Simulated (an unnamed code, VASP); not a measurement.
ScPd in VASP and in the unnamed code

```
Sc Pd
1.0
     3.23088    0.00000    0.00000
     0.00000    3.23088    0.00000
     0.00000    0.00000    3.23088
Sc Pd
1 1
Direct
  0.50000 0.50000 0.50000
  0.00000 0.00000 0.00000
```

Alike in both runs: functional LDA; k mesh 12 × 12 × 12; occupations fermi-dirac, width 0.15 eV; no spin polarisation.

The unnamed code relaxed the structure, and its values are those at the end. VASP's run is a single point on that final structure, the one shown.

|  | VASP | unnamed code |
| --- | --- | --- |
| version | VASP 6.6.1 | unnamed code |
| potentials or method | VASP PAW LDA potentials, release 64 (Sc_sv, Pd) | scalar-relativistic, plane waves, PAW |
| plane-wave cutoff (eV) | 520 | 420 |
| valence electrons in the cell | 21 | 29 |

The unnamed code gave:

```
gap on the k mesh at the Fermi level (eV) : none
pressure (GPa)                            : 0.0
```

**Question.** What did VASP give for the same quantities?

**Answer.** gap on the k mesh at the Fermi level (eV): none; pressure (GPa): 0.5.

LDA's correlation is that of Perdew and Zunger in VASP and of Perdew and Wang (1992) in the unnamed code. A gap of «none» marks a metal or a gap that the smearing closes. VASP's potentials hold 21 valence electrons a cell and the unnamed code's 29, so a difference there can come from the potentials and not from the codes.

Cost of the runs:

|  | VASP | unnamed code |
| --- | --- | --- |
| wall time | not given | 9.9 s |
| run on | 1 core | 1 thread |
| processor | Intel Xeon Platinum 8259CL (Skylake/Cascade Lake) | Arm Neoverse V2 |
| launch command | `mpirun -np 1 vasp_std > vasp.out` | `dft run input.yaml --threads 1 --pin off --max-ram 3072MiB --backend cpu --events-out ev --progress --plain --runs-dir out` |

Each time is that of a single run on a shared host, so it is rough. The unnamed code's time covers its whole relaxation, of 4 steps. The unnamed code was a development build.
